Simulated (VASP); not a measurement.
# GaN in VASP: single point with PBEsol

Aim: the single point of GaN with PBEsol.

All numbers are computed with VASP 6.6.1; they aren't measurements. Logs are shortened: lines on timing, memory, paths and dates and some standing lists are left out, and cuts for length are marked.

**1. The cell of the first run**

The cell holds a slab with vacuum, 2 atoms: a = 3.238 Å, b = 3.238 Å, c = 21.560 Å, α = 90.00°, β = 90.00°, γ = 120.00°.

**2. Single point, PBEsol**

Input file INCAR:

```
PREC = Accurate
ENCUT = 520
EDIFF = 1E-6
ISMEAR = 0
SIGMA = 0.04
LREAL = F
LASPH = T
NELM = 120
ALGO = Normal
ISIF = 2
LWAVE = F
LCHARG = F
LDIPOL = T
IDIPOL = 3
DIPOL = 0.5 0.5 0.654
GGA = PS
NBANDS = 16
GGA_COMPAT = F
NELMDL = -8
```

Input file KPOINTS:

```
regular mesh
0
Gamma
  12 12 1
```

Input file POSCAR:

```
GaN
1.0
    3.2384901251      0.0000000000      0.0000000000
   -1.6192450626      2.8046147182      0.0000000000
    0.0000000000      0.0000000000     21.5600000000
Ga N
1 1
Direct
    0.3333333333      0.6666666667      0.6542400083
    0.0000000000      0.0000000000      0.6546255192
```

Potentials or basis: VASP PAW PBE potentials, release 64 (Ga_d, N).

On the command line:

```bash
cat potpaw_PBE.64/Ga_d/POTCAR potpaw_PBE.64/N/POTCAR > POTCAR
mpirun -np 1 vasp_std > vasp.out
```

OUTCAR:

```text
PREC = Accurate
   ENCUT = 520
   EDIFF = 1E-6
   ISMEAR = 0
   LREAL = F
   LASPH = T
   NELM = 120
   ISIF = 2
   GGA = PS
   NELMDL = -8

 ion  position               nearest neighbor table
   1  0.333  0.667  0.654-   2 1.87   2 1.87   2 1.87
   2  0.000  0.000  0.655-   1 1.87   1 1.87   1 1.87

  LATTYP: Found a hexagonal cell.
 ALAT       =     3.2384901251
 C/A-ratio  =     6.6574234187

  Lattice vectors:

 A1 = (   3.2384901251,   0.0000000000,   0.0000000000)
 A2 = (  -1.6192450626,   2.8046147182,   0.0000000000)
 A3 = (   0.0000000000,   0.0000000000,  21.5600000000)

Analysis of symmetry for initial positions (statically):
=====================================================================
 Subroutine PRICEL returns:
 Original cell was already a primitive cell.

 Routine SETGRP: Setting up the symmetry group for a
 hexagonal supercell.

 Subroutine GETGRP returns: Found  6 space group operations
 (whereof  6 operations were pure point group operations)
 out of a pool of 24 trial point group operations.

The static configuration has the point symmetry C_3v.

Analysis of symmetry for dynamics (positions and initial velocities):
=====================================================================
 Subroutine PRICEL returns:
 Original cell was already a primitive cell.

 Routine SETGRP: Setting up the symmetry group for a
 hexagonal supercell.

 Subroutine GETGRP returns: Found  6 space group operations
 (whereof  6 operations were pure point group operations)
 out of a pool of 24 trial point group operations.

The dynamic configuration has the point symmetry C_3v.

 Subroutine INISYM returns: Found  6 space group operations
 (whereof  6 operations are pure point group operations),
 and found     1 'primitive' translations

----------------------------------------------------------------------------------------

                                     Primitive cell

  volume of cell :     195.8234

  direct lattice vectors                    reciprocal lattice vectors
     3.238490125  0.000000000  0.000000000     0.308785873  0.178277607  0.000000000
    -1.619245063  2.804614718  0.000000000     0.000000000  0.356555214  0.000000000
     0.000000000  0.000000000 21.560000000     0.000000000  0.000000000  0.046382189

  length of vectors
     3.238490125  3.238490125 21.560000000     0.356555214  0.356555214  0.046382189

  position of ions in fractional coordinates (direct lattice)
     0.333333333  0.666666667  0.654240008
     0.000000000  0.000000000  0.654625519

[... 77 lines left out ...]
   ISYM   =      2    0-nonsym 1-usesym 2-fastsym
   POTIM  = 0.5000    time-step for ionic-motion
   TEBEG  =    0.0;   TEEND  =   0.0 temperature during run
   PSTRESS=    0.0 pullay stress
   NELECT =      18.0000    total number of electrons
   NUPDOWN=      -1.0000    fix difference up-down
   EMIN   =  10.00;   EMAX   =-10.00  energy-range for DOS
   EFERMI =   0.00;   METHOD = LEGACY
   ISMEAR =     0;   SIGMA  =   0.04  broadening in eV -4-tet -1-fermi 0-gaus
   EFERMI_NEDOS =   21; number of points for ismear=-14 and -15
   IALGO  =     38    algorithm
   IMIX   =      4    mixing-type and parameters
     AMIX     =   0.40;   BMIX     =  1.00
     AMIX_MAG =   1.60;   BMIX_MAG =  1.00
  volume/ion in A,a.u.               =      97.91       660.74
  Fermi-wavevector in a.u.,A,eV,Ry     =   0.738829  1.396185  7.426996  0.545869
  Thomas-Fermi vector in A             =   1.832846
   LORBIT       =      0    0 simple, 1 ext, 2 COOP (PROOUT), +10 PAW based schemes
   GGA     = PS    functional components
   LHFCALC =     F    Hartree Fock is set to
   AEXX    =    0.0000 exact exchange contribution
   IVDW    =     0    specifies the selected vdW correction
   LEPSILON=     F    determine dielectric tensor
   LRPA    =     F    only Hartree local field effects (RPA)
 non-spin polarized calculation
 Gauss-broadening in eV      SIGMA  =   0.04
  energy-cutoff  :      520.00
  volume of cell :      195.82
 maximum number of plane-waves:      5352
   NGX = 13   NGY = 13   NGZ = 81

 dipolmoment           0.000000      0.000000     -0.000000 electrons x Angstroem

 number of electron      17.9999984 magnetization

 dipolmoment           0.000000      0.000000      0.002374 electrons x Angstroem

 Free energy of the ion-electron system (eV)
  ---------------------------------------------------
  ext. energy  EPLUGINS =         0.00000000
  ---------------------------------------------------
  free energy    TOTEN  =       -12.21868604 eV

  energy without entropy =      -12.21868604  energy(sigma->0) =      -12.21868604

 E-fermi :  -3.9648     XC(G=0):  -2.0388

 val. band max:       -4.2039608947   @ k =   0.3333   0.3333   0.0000
 cond. band min:      -2.1865954088   @ k =   0.0000   0.0000   0.0000
 fundamental gap:      2.0173654859
 Fermi energy:        -3.9648000972

 k-point     1 :       0.0000    0.0000    0.0000
  band No.  band energies     occupation
      1     -19.3607      2.00000
      2     -17.5824      2.00000
      3     -17.5824      2.00000
      4     -17.3618      2.00000
      5     -17.3618      2.00000
      6     -16.6663      2.00000
[... 338 lines left out ...]
      3     -17.4573      2.00000
      4     -17.4108      2.00000
      5     -17.3022      2.00000
      6     -15.1408      2.00000
[... 8 lines left out ...]
     15       6.9918      0.00000
     16       7.3114      0.00000

------------------------ aborting loop because EDIFF is reached ----------------------------------------

 vacuum level on the upper side and lower side of the slab       (xc-potential included)        -0.076        -0.120

  FORCE on cell =-STRESS in cart. coord.  units (eV):
  Direction    XX          YY          ZZ          XY          YZ          ZX
  --------------------------------------------------------------------------------------
  -------------------------------------------------------------------------------------
  Total       -1.9647670     -1.9647670     -0.0137712      0.0000000     -0.0000000     -0.0000000
  in kB      -16.0752262    -16.0752262     -0.1126724      0.0000000     -0.0000000     -0.0000000
  external PRESSURE =     -10.7543749 kB  Pullay stress =       0.0000000 kB

 VOLUME and BASIS-vectors are now :
 -----------------------------------------------------------------------------
  energy-cutoff  :      520.00
  volume of cell :      195.82
      direct lattice vectors                 reciprocal lattice vectors
     3.238490125  0.000000000  0.000000000     0.308785873  0.178277607  0.000000000
    -1.619245063  2.804614718  0.000000000     0.000000000  0.356555214  0.000000000
     0.000000000  0.000000000 21.560000000     0.000000000  0.000000000  0.046382189

 POSITION                                       TOTAL-FORCE (eV/Angst)
 -----------------------------------------------------------------------------------
     -0.00000      1.86974     14.10541         0.000000      0.000000      0.032902
      0.00000      0.00000     14.11373        -0.000000     -0.000000     -0.032902
 -----------------------------------------------------------------------------------
    total drift:                               -0.000006      0.000004     -0.001703

  FREE ENERGIE OF THE ION-ELECTRON SYSTEM (eV)
  ---------------------------------------------------
  free  energy   TOTEN  =       -12.2186860440 eV

  energy  without entropy=      -12.2186860440  energy(sigma->0) =      -12.21868604

 vacuum level on the upper side and lower side of the slab         1.114         1.067
```

OSZICAR:

```text
N       E                     dE             d eps       ncg     rms          rms(c)
DAV:   1     0.114339924417E+03    0.11434E+03   -0.77419E+03   624   0.929E+02
DAV:   2     0.563893923034E+01   -0.10870E+03   -0.10078E+03   752   0.218E+02
DAV:   3    -0.138885421376E+02   -0.19527E+02   -0.19240E+02   712   0.872E+01
[... 17 lines left out ...]
DAV:  21    -0.122186555618E+02   -0.69844E-04   -0.50903E-06   568   0.133E-02    0.393E-03
DAV:  22    -0.122186823735E+02   -0.26812E-04   -0.24224E-06   576   0.187E-02    0.198E-03
DAV:  23    -0.122186839472E+02   -0.15737E-05   -0.31652E-07   568   0.602E-03    0.114E-03
DAV:  24    -0.122186854542E+02   -0.15070E-05   -0.98579E-08   528   0.385E-03    0.210E-04
DAV:  25    -0.122186860440E+02   -0.58978E-06   -0.39422E-08   472   0.149E-03
   1 F= -.12218686E+02 E0= -.12218686E+02  d E =-.934756E-19
```

stdout:

```text
POSCAR found type information on POSCAR GaN
 POSCAR found :  2 types and       2 ions
 scaLAPACK will be used
 -----------------------------------------------------------------------------
|                                                                             |
|                                                                             |
|     You enforced a specific xc type in the INCAR file but a different       |
|     I HOPE YOU KNOW WHAT YOU ARE DOING!                                     |
|                                                                             |
 -----------------------------------------------------------------------------

 LDA part: xc-table for (Slater+PW92), standard interpolation
 POSCAR, INCAR and KPOINTS ok, starting setup
 FFT: planning ... GRIDC
 FFT: planning ... GRID_SOFT
 FFT: planning ... GRID
 WAVECAR not read
 entering main loop
```

It took 61 s on 1 thread of Intel Xeon Platinum 8488C (Sapphire Rapids), shared host; peak memory 0.31 GiB.

What came out:

```
Free energy            : -12.2187 eV
Largest force          : 0.033 eV/Å
Band gap on the k mesh : 2.02 eV (least direct gap 2.40 eV)
```

Forces in eV/Å, atoms in the order of the input:
```
Ga   0.000  0.000  0.033
N    0.000  0.000 -0.033
```

Levels at points of the mesh, in eV from the valence-band top:
| k point | band 5 | band 6 | band 7 | band 8 | band 9 | band 10 | band 11 | band 12 | band 13 | band 14 |
| --- | --- | --- | --- | --- | --- | --- | --- | --- | --- | --- |
| (0.00, 0.00, 0.00) | -13.16 | -12.46 | -2.52 | -0.38 | -0.38 | 2.02 | 4.92 | 5.22 | 5.68 | 6.06 |
| (0.50, 0.00, 0.00) | -13.09 | -11.29 | -6.09 | -2.11 | -0.33 | 4.67 | 5.00 | 8.18 | 9.29 | 9.56 |

Caveat: the PAW data sets were made with another functional, which shifts forces and pressure a little.
